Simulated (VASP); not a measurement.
Input of a VASP 6.6.1 run:

Contents of INCAR:

```
SYSTEM = HoMoN2
PREC     = Accurate       ! precision mode
ENCUT    = 600            ! plane-wave cutoff, eV
EDIFF    = 1E-6           ! SCF threshold, eV
ISMEAR   = 0              ! smearing method
SIGMA    = 0.2            ! smearing width, eV
LREAL    = .False.        ! projectors in reciprocal space
LASPH    = .True.         ! aspherical terms in the spheres
NELM     = 200            ! most SCF steps
ALGO     = Normal         ! electronic algorithm
ISIF     = 2              ! what is computed and relaxed
LWAVE    = .False.        ! write WAVECAR
LCHARG   = .True.         ! write CHGCAR
GGA      = PE             ! functional
LELF     = .True.         ! ELF
LVHAR    = .True.       
NBANDS   = 43             ! bands
GGA_COMPAT= .False.      
LMAXMIX  = 6              ! l up to which the mixer works
```

KPOINTS

```
regular mesh
0
Gamma
  6 6 4
  0 0 0
```

File POSCAR:

```
HoMoN2
1.0
    3.9891296825      0.0000000000      0.0000000000
    0.0000000000      3.9891296825      0.0000000000
    0.0000000000      0.0000000000      6.4262590306
Ho Mo N
2 2 4
Direct
    0.5000000000      0.5000000000      0.0000000000
    0.5000000000      0.5000000000      0.5000000000
    0.0000000000      0.0000000000      0.2500000000
    0.0000000000      0.0000000000      0.7500000000
    0.5000000000      0.0000000000      0.2500000000
    0.5000000000      0.0000000000      0.7500000000
    0.0000000000      0.5000000000      0.2500000000
    0.0000000000      0.5000000000      0.7500000000
```

Potentials or basis: VASP PAW PBE potentials, release 64 (Ho_3, Mo_sv, N), 4f in core.

Command:

```console
$ cat potpaw_PBE.64/Ho_3/POTCAR potpaw_PBE.64/Mo_sv/POTCAR potpaw_PBE.64/N/POTCAR > POTCAR
$ mpirun -np 1 vasp_std > vasp.out
```

(1) What does it give for the band gap on the k mesh?

(2) What does it give for the pressure?

Results:

(1) zero (bands 33 and 34 overlap by 3.69 eV).

(2) 0.3 GPa.

Caveat: spin-orbit coupling is left out, which moves the levels of the heavy elements; the 4f electrons are frozen in the core, so they carry no moment and show no levels; the run has no spin polarisation.

The PBE single point behind this (8 atoms in its input) took 2.4 min of wall time on one MPI rank of AMD EPYC 7R13 (Zen 3). The host was shared with other jobs.
